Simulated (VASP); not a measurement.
# YRh in VASP: a series of runs, part 2 of 2

VASP 6.6.1. The steps go on from the part before.

## 4. Single point, LDA

This run uses another cell than the first one, of 22.68 Å³/atom.

Input file INCAR:

```
SYSTEM = YRh
ALGO = Normal
EDIFF = 1E-6
ENCUT = 400
GGA = CA
GGA_COMPAT = .False.
ISIF = 2
ISMEAR = -1
LASPH = .True.
LCHARG = .True.
LELF = .True.
LREAL = .False.
LVHAR = .True.
LWAVE = .False.
NBANDS = 34
NELM = 120
NELMDL = -8
PREC = Accurate
SIGMA = 0.1
```

Input file KPOINTS:

```
k-points
0
Gamma
  5 5 3
  0 0 0
```

Input file POSCAR:

```
YRh
1.0
    3.4070000000      0.0000000000      0.0000000000
    0.0000000000      3.4070000000      0.0000000000
    0.0000000000      0.0000000000      7.8140000000
Y Rh
2 2
Direct
    0.5000000000      0.5000000000      0.2180061428
    0.5000000000      0.5000000000      0.6540184285
    0.0000000000      0.0000000000      0.0000000000
    0.0000000000      0.0000000000      0.4360122856
```

Potentials or basis: VASP PAW LDA potentials, release 64 (Y_sv, Rh_pv).

Run with:

```sh
cat potpaw_LDA.64/Y_sv/POTCAR potpaw_LDA.64/Rh_pv/POTCAR > POTCAR
mpirun -np 1 vasp_std > vasp.out
```

OUTCAR:

```text
SYSTEM = YRh
   EDIFF = 1E-6
   ENCUT = 400
   GGA = CA
   ISIF = 2
   ISMEAR = -1
   LASPH = .True.
   LREAL = .False.
   NELM = 120
   NELMDL = -8
   PREC = Accurate

 ion  position               nearest neighbor table
   1  0.500  0.500  0.218-   3 2.95   4 2.95   3 2.95   4 2.95   3 2.95   4 2.95   3 2.95   4 2.95
                             2 3.41
   2  0.500  0.500  0.654-   4 2.95   4 2.95   4 2.95   4 2.95   1 3.41   3 3.62   3 3.62   3 3.62
                             3 3.62
   3  0.000  0.000  0.000-   1 2.95   1 2.95   1 2.95   1 2.95   2 3.62   2 3.62   2 3.62   2 3.62

   4  0.000  0.000  0.436-   1 2.95   1 2.95   1 2.95   1 2.95   2 2.95   2 2.95   2 2.95   2 2.95

  LATTYP: Found a simple tetragonal cell.
 ALAT       =     3.4070000000
 C/A-ratio  =     2.2935133549

  Lattice vectors:

 A1 = (   3.4070000000,   0.0000000000,   0.0000000000)
 A2 = (   0.0000000000,   3.4070000000,   0.0000000000)
 A3 = (   0.0000000000,   0.0000000000,   7.8140000000)

Analysis of symmetry for initial positions (statically):
=====================================================================
 Subroutine PRICEL returns:
 Original cell was already a primitive cell.

 Routine SETGRP: Setting up the symmetry group for a
 simple tetragonal supercell.

 Subroutine GETGRP returns: Found  8 space group operations
 (whereof  8 operations were pure point group operations)
 out of a pool of 16 trial point group operations.

The static configuration has the point symmetry C_4v.

Analysis of symmetry for dynamics (positions and initial velocities):
=====================================================================
 Subroutine PRICEL returns:
 Original cell was already a primitive cell.

 Routine SETGRP: Setting up the symmetry group for a
 simple tetragonal supercell.

 Subroutine GETGRP returns: Found  8 space group operations
[... 110 lines left out ...]
   EFERMI_NEDOS =   21; number of points for ismear=-14 and -15
   IALGO  =     38    algorithm
   IMIX   =      4    mixing-type and parameters
     AMIX     =   0.40;   BMIX     =  1.00
     AMIX_MAG =   1.60;   BMIX_MAG =  1.00
  volume/ion in A,a.u.               =      22.68       153.02
  Fermi-wavevector in a.u.,A,eV,Ry     =   1.359993  2.570014 25.165082  1.849581
  Thomas-Fermi vector in A             =   2.486693
   LORBIT       =      0    0 simple, 1 ext, 2 COOP (PROOUT), +10 PAW based schemes
   GGA     = CA    functional components
   LHFCALC =     F    Hartree Fock is set to
   AEXX    =    0.0000 exact exchange contribution
   IVDW    =     0    specifies the selected vdW correction
   LEPSILON=     F    determine dielectric tensor
   LRPA    =     F    only Hartree local field effects (RPA)
 non-spin polarized calculation
  energy-cutoff  :      400.00
  volume of cell :       90.70
 maximum number of plane-waves:      1660
 NGX is ok and might be reduce to    24
   NGX = 11   NGY = 11   NGZ = 25

 number of electron      51.9999993 magnetization

 Free energy of the ion-electron system (eV)
  ---------------------------------------------------
  ext. energy  EPLUGINS =         0.00000000
  ---------------------------------------------------
  free energy    TOTEN  =       -33.13500900 eV

  energy without entropy =      -33.07738929  energy(sigma->0) =      -33.10619914

 E-fermi :   5.1366     XC(G=0): -11.2121

 val. band max:        4.9677852715   @ k =   0.4000   0.2000   0.0000
 cond. band min:       5.3242373537   @ k =   0.4000   0.4000   0.3333
 fundamental gap:      0.3564520822
 Fermi energy:         5.1366312368

 k-point     1 :       0.0000    0.0000    0.0000
  band No.  band energies     occupation
      1     -40.6231      2.00000
      2     -40.6206      2.00000
      3     -40.6206      2.00000
      4     -39.9107      2.00000
      5     -39.7594      2.00000
      6     -39.7594      2.00000
[... 433 lines left out ...]
     33       9.3423      0.00000
     34       9.9901      0.00000

------------------------ aborting loop because EDIFF is reached ----------------------------------------

  FORCE on cell =-STRESS in cart. coord.  units (eV):
  Direction    XX          YY          ZZ          XY          YZ          ZX
  --------------------------------------------------------------------------------------
  -------------------------------------------------------------------------------------
  Total       -5.8381618     -5.8381618     -9.1860190      0.0000000      0.0000000      0.0000000
  in kB     -103.1262046   -103.1262046   -162.2632796      0.0000000      0.0000000      0.0000000
  external PRESSURE =    -122.8385629 kB  Pullay stress =       0.0000000 kB

 VOLUME and BASIS-vectors are now :
 -----------------------------------------------------------------------------
  energy-cutoff  :      400.00
  volume of cell :       90.70
      direct lattice vectors                 reciprocal lattice vectors
     3.407000000  0.000000000  0.000000000     0.293513355  0.000000000  0.000000000
     0.000000000  3.407000000  0.000000000     0.000000000  0.293513355  0.000000000
     0.000000000  0.000000000  7.814000000     0.000000000  0.000000000  0.127975429

 POSITION                                       TOTAL-FORCE (eV/Angst)
 -----------------------------------------------------------------------------------
      1.70350      1.70350      1.70350        -0.000000      0.000000     -1.677751
      1.70350      1.70350      5.11050        -0.000000      0.000000      1.161043
      0.00000      0.00000      0.00000         0.000000     -0.000000     -0.021160
      0.00000      0.00000      3.40700        -0.000000     -0.000000      0.537868
 -----------------------------------------------------------------------------------
    total drift:                                0.000000     -0.000000     -0.000769

  FREE ENERGIE OF THE ION-ELECTRON SYSTEM (eV)
  ---------------------------------------------------
  free  energy   TOTEN  =       -33.1350089981 eV

  energy  without entropy=      -33.0773892867  energy(sigma->0) =      -33.10619914
```

OSZICAR:

```text
N       E                     dE             d eps       ncg     rms          rms(c)
DAV:   1     0.376389906729E+03    0.37639E+03   -0.25976E+04   904   0.129E+03
DAV:   2    -0.142104988179E+02   -0.39060E+03   -0.37889E+03   920   0.392E+02
DAV:   3    -0.340432542433E+02   -0.19833E+02   -0.19462E+02  1410   0.725E+01
DAV:   4    -0.348633788445E+02   -0.82012E+00   -0.81767E+00  1022   0.115E+01
DAV:   5    -0.348994733626E+02   -0.36095E-01   -0.36085E-01  1186   0.201E+00
DAV:   6    -0.348997944869E+02   -0.32112E-03   -0.32107E-03  1030   0.226E-01
DAV:   7    -0.348998022772E+02   -0.77902E-05   -0.77899E-05  1188   0.274E-02
DAV:   8    -0.348998023495E+02   -0.72292E-07   -0.71650E-07   774   0.307E-03    0.440E+01
DAV:   9    -0.334915983860E+02    0.14082E+01   -0.36468E+00  1192   0.836E+00    0.306E+01
DAV:  10    -0.342766704671E+02   -0.78507E+00   -0.89948E+00   946   0.176E+01    0.826E+00
DAV:  11    -0.332876444523E+02    0.98903E+00   -0.69051E+00   978   0.140E+01    0.758E+00
DAV:  12    -0.331735965727E+02    0.11405E+00   -0.12546E+00   970   0.495E+00    0.227E+00
DAV:  13    -0.331502397188E+02    0.23357E-01   -0.35567E-01   982   0.317E+00    0.154E+00
DAV:  14    -0.331360101142E+02    0.14230E-01   -0.98835E-02   918   0.188E+00    0.492E-01
DAV:  15    -0.331351224335E+02    0.88768E-03   -0.59502E-03  1084   0.499E-01    0.201E-01
DAV:  16    -0.331350159857E+02    0.10645E-03   -0.45646E-04  1000   0.118E-01    0.671E-02
DAV:  17    -0.331350092584E+02    0.67273E-05   -0.58379E-05  1094   0.433E-02    0.140E-02
DAV:  18    -0.331350089981E+02    0.26030E-06   -0.46739E-06   980   0.114E-02
   1 F= -.33135009E+02 E0= -.33106199E+02  d E =-.576197E-01
```

Run time: 27 s. Hardware: 1 thread of Intel Xeon 8481C, shared host; peak memory 0.17 GiB.

What came out:

```yaml
Free_energy: -33.1350 eV
Largest_force: 1.678 eV/Å
Band_gap_on_the_k_mesh: zero (bands 26 and 27 overlap by 0.66 eV)
```

Forces on the atoms (eV/Å):
```
Y    0.000  0.000 -1.678
Y    0.000  0.000  1.161
Rh   0.000  0.000 -0.021
Rh   0.000  0.000  0.538
```

Caveat: the k points lie up to 0.37 Å⁻¹ apart, too coarse for converged energies and pressures of a metal.

## 5. Summary

```csv
cell,gap on the mesh (eV),largest force (eV/Å)
"a = 3.407, b = 3.407, c = 7.314 Å, 4 atoms",none,1.33
"a = 3.407, b = 3.407, c = 10.814 Å, 4 atoms",none,1.73
"a = 3.407, b = 3.407, c = 7.814 Å, 4 atoms",none,1.68
```

Alike in all rows: task single point; level LDA; potentials or basis VASP PAW LDA potentials, release 64 (Y_sv, Rh_pv); no spin polarisation; k mesh 5 × 5 × 3; cutoff (eV) 400; smearing fermi-dirac 0.1 eV.

Caveats: all runs use coarse meshes; there is no dipole correction, which matters where the two faces differ (at least some runs).

Total energies depend on the potentials used, so only differences within one code and one set of settings carry meaning.

The gap in the log of VASP goes by the Fermi energy; the results here count the filled bands.